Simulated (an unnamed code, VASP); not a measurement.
**TiAl3: VASP beside the unnamed code**

INCAR

```
SYSTEM = TiAl3
ALGO = All
EDIFF = 1E-6
ENCUT = 550
GGA = PS
GGA_COMPAT = .FALSE.
ISEARCH = 1
ISIF = 2
ISMEAR = 0
KPAR = 4
LASPH = .TRUE.
LCHARG = .FALSE.
LREAL = .FALSE.
LWAVE = .FALSE.
NBANDS = 31
NELM = 300
PREC = Accurate
SIGMA = 0.15
```

File KPOINTS:

```
k-points
0
G
  10 8 8
  0 0 0
```

POSCAR

```
TiAl3
1.0
   -3.9479576782      0.0000000000      0.0000000000
    0.0000000000      3.9479576782      3.9479576782
    0.0000000000      3.9479576782     -3.9479576782
Ti Al
2 6
Direct
    0.0000000000     -0.0067883200     -0.0067883200
    0.0000000000      0.5067883200      0.5067883200
    0.5000000000      0.7314587678      0.7685412322
    0.5000000000      0.2685412322      0.2314587678
    0.5000000000      0.7314587678      0.2314587678
    0.5000000000      0.2685412322      0.7685412322
    1.0000000000      0.4954009883      0.0045990117
    1.0000000000      0.0045990117      0.4954009883
```

Input for the unnamed code:

```yaml
crystal:
  lattice:
    - [-3.9479576782, 0.0, 0.0]
    - [0.0, 3.9479576782, 3.9479576782]
    - [0.0, 3.9479576782, -3.9479576782]
  atoms:
    - { symbol: Ti, position: [0.0, -0.00678832, -0.00678832] }
    - { symbol: Ti, position: [0.0, 0.50678832, 0.50678832] }
    - { symbol: Al, position: [0.5, 0.7314587678, 0.7685412322] }
    - { symbol: Al, position: [0.5, 0.2685412322, 0.2314587678] }
    - { symbol: Al, position: [0.5, 0.7314587678, 0.2314587678] }
    - { symbol: Al, position: [0.5, 0.2685412322, 0.7685412322] }
    - { symbol: Al, position: [1.0, 0.4954009883, 0.0045990117] }
    - { symbol: Al, position: [1.0, 0.0045990117, 0.4954009883] }
basis:
  ecutwfc: 520.0
kpoints:
  mp_grid: { grid: [10, 8, 8] }
hamiltonian:
  xc: pbesol
  pseudopotentials: { kind: paw, paw: { folder: soft_1 } }
scf:
  occupations: { method: gaussian, width: 0.15 }
output:
  forces: true
  stress: true
  eigenvalues: true
```

Change from the starting cell: mode 4 frozen in at -0.054 Å and mode 18 at -0.146 Å (largest displacements).

Alike in both runs: task single point; functional PBEsol; k mesh 10 × 8 × 8; occupations gaussian, width 0.15 eV; no spin polarisation.

|  | VASP | unnamed code |
| --- | --- | --- |
| version | VASP 6.6.1 | unnamed code |
| potentials or method | VASP PAW PBE potentials, release 64 (Ti_sv, Al) | scalar-relativistic, plane waves, PAW |
| plane-wave cutoff (eV) | 550 | 520 |
| valence electrons in the cell | 42 | 42 |

|  | VASP | unnamed code | unnamed code less VASP |
| --- | --- | --- | --- |
| gap on the k mesh at the Fermi level (eV) | none | none | - |
| pressure (GPa) | 1.7 | 1.6 | -0.15 |
| traceless stress, the component that is largest in VASP (GPa) | -0.87 | -0.87 | +0.005 |
| rms of the force components (eV/Å) | 0.567 | 0.564 | -0.0038 |

VASP's potentials were made for PBE, not for PBEsol, and the unnamed code warns of the same on its side. Atom by atom the forces differ by 0.004 eV/Å (rms over components). A gap of «none» marks a metal or a gap that the smearing closes. With one functional, cell and mesh, what is left measures potentials, basis and numerics.

Time and hardware:

- unnamed code: 15 s of wall time on 4 threads of an Arm Neoverse V1, started by `dft run input.yaml --threads 4 --pin off --max-ram 8192MiB --backend cpu --events-out ev --progress --plain --runs-dir out`.

Each time is that of a single run on a shared host, so it is rough. A run may also have computed things that aren't shown. The unnamed code was a development build.
